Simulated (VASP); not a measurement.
Ir: single point with r2SCAN

Ir:

```
Ir
1.0
     2.52098    0.00000    0.00000
    -1.26049    2.18323    0.00000
     0.00000    0.00000    5.31521
Ir
2
Direct
  0.66667 0.33333 0.75000
  0.33333 0.66667 0.25000
```

This isn't the form of Ir at room conditions, which is fcc.

This cell differs from its parent crystal: ratio of the length along z to the lengths across it x 1.3, volume and fractional coordinates fixed.

```
Program                : VASP 6.6.1
Task                   : single point
Functional             : r2SCAN
Potentials or basis    : VASP PAW PBE potentials, release 64 (Ir)
Cutoff                 : 520 eV
k mesh                 : 24 × 24 × 12
Occupations            : gaussian, width 0.15 eV
Spin                   : no spin polarisation
Dipole correction      : no
Further INCAR settings : ALGO = Normal; EDIFF = 1e-06; NBANDS = 16
```

| Property | Result |
| --- | --- |
| Pressure | 26.4 GPa |
| Band gap on the k mesh | zero (bands 9 and 10 overlap by 3.74 eV) |

Stress tensor (GPa, compression positive):
```
 58.16   0.00   0.00
  0.00  58.16   0.00
  0.00   0.00 -37.24
```

Levels at points of the mesh, in eV from the Fermi level:
| k point | band 5 | band 6 | band 7 | band 8 | band 9 | band 10 | band 11 | band 12 | band 13 | band 14 |
| --- | --- | --- | --- | --- | --- | --- | --- | --- | --- | --- |
| (0.00, 0.00, 0.00) | -3.67 | -3.49 | -3.49 | -2.33 | 0.00 | 0.00 | 0.91 | 0.91 | 3.54 | 12.79 |
| (0.50, 0.00, 0.00) | -3.11 | -1.80 | -1.79 | 0.31 | 2.83 | 2.90 | 3.45 | 5.04 | 8.47 | 10.07 |
| (0.00, 0.00, 0.50) | -3.60 | -3.60 | -3.60 | -3.60 | 0.49 | 0.49 | 0.49 | 0.49 | 9.18 | 9.18 |
| (0.50, 0.00, 0.50) | -0.85 | -0.85 | -0.64 | -0.64 | 2.25 | 2.25 | 2.86 | 2.86 | 9.73 | 9.73 |

It took 13 min on 1 thread of Intel Xeon 8259CL (shared host), peak memory 0.29 GiB.

Caveat: the stress differs along the axes, from -37 to 58 GPa; the PAW data sets were made with another functional, which shifts forces and pressure a little; spin-orbit coupling is left out, which moves the levels of the heavy elements.
